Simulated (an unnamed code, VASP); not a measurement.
## Two plane-wave programs on Sb

Contents of INCAR:

```
SYSTEM = Sb
PREC = Accurate
ENCUT = 600
EDIFF = 1E-6
ISMEAR = -1
SIGMA = 0.05
LREAL = .False.
LASPH = .True.
NELM = 60
ALGO = Normal
ISIF = 3
LWAVE = .False.
LCHARG = .False.
GGA = RP
IVDW = 12
IBRION = 2
NSW = 60
EDIFFG = -0.01
```

Contents of KPOINTS:

```
Automatic mesh
0
Gamma
  10 10 10
  0 0 0
```

Contents of POSCAR:

```
Sb
1.0
   -1.8713408863      1.8713408863      1.8713408863
    1.8713408863     -1.8713408863      1.8713408863
    1.8713408863      1.8713408863     -1.8713408863
Sb
1
Direct
    0.0000000000      0.0000000000      0.0000000000
```

The input input.yaml:

```yaml
crystal:
  lattice:
    - [-1.8713408863, 1.8713408863, 1.8713408863]
    - [1.8713408863, -1.8713408863, 1.8713408863]
    - [1.8713408863, 1.8713408863, -1.8713408863]
  atoms:
    - { symbol: Sb, position: [0.0, 0.0, 0.0] }
hamiltonian:
  xc: rpbe
  pseudopotentials: { kind: paw }
  dispersion: d3bj
kpoints:
  mp_grid: { grid: [10, 10, 10] }
scf:
  occupations: { method: fermi_dirac, width: 0.05 }
output:
  forces: true
  stress: true
  eigenvalues: true
relax:
  f_tol: 0.01
  max_steps: 40
  cell: { stress_tol: 0.05 }
```

Alike in both runs: task relaxation of cell and atoms; functional RPBE; dispersion D3(BJ); k mesh 10 × 10 × 10; occupations fermi-dirac, width 0.05 eV; no spin polarisation.

```csv
,VASP,unnamed code
version,VASP 6.6.1,unnamed code
potentials or method,"VASP PAW PBE potentials, release 64 (Sb)",unnamed-code PAW
plane-wave cutoff (eV),600,420
valence electrons in the cell,5,15
```

|  | VASP | unnamed code | unnamed code less VASP |
| --- | --- | --- | --- |
| gap on the k mesh at the Fermi level, each at its own relaxed structure (eV) | none | none | - |
| relaxed volume (Å³/atom) | 19.78 | 19.80 | +0.015 |
| relaxed cell length with the largest relative difference (Å) | 2.951 | 2.952 | +0.0007 |

VASP's potentials were made for PBE, not for RPBE. A gap of «none» marks a metal or a gap that the smearing closes. VASP's potentials hold 5 valence electrons a cell and the unnamed code's 15, so a difference there can come from the potentials and not from the codes.

Spin-orbit coupling is off throughout. Noted on VASP's run: the volume moved by over 15 %. Noted on the unnamed code's run: the volume moved by over 15 %; the plane-wave basis is chosen anew once the cell has moved, so the energies of steps on either side of that aren't comparable.

Time and hardware:

- unnamed code: 2.8 s of wall time on 2 threads of an Arm Neoverse V2, started by `dft run input.yaml --threads 2 --pin off --max-ram 5632MiB --backend cpu --events-out ev --progress --plain --runs-dir out`.

Each time is that of a single run on a host shared with other jobs, which can slow it. The unnamed code's time covers its whole relaxation, of 6 steps. The unnamed code was a development build.
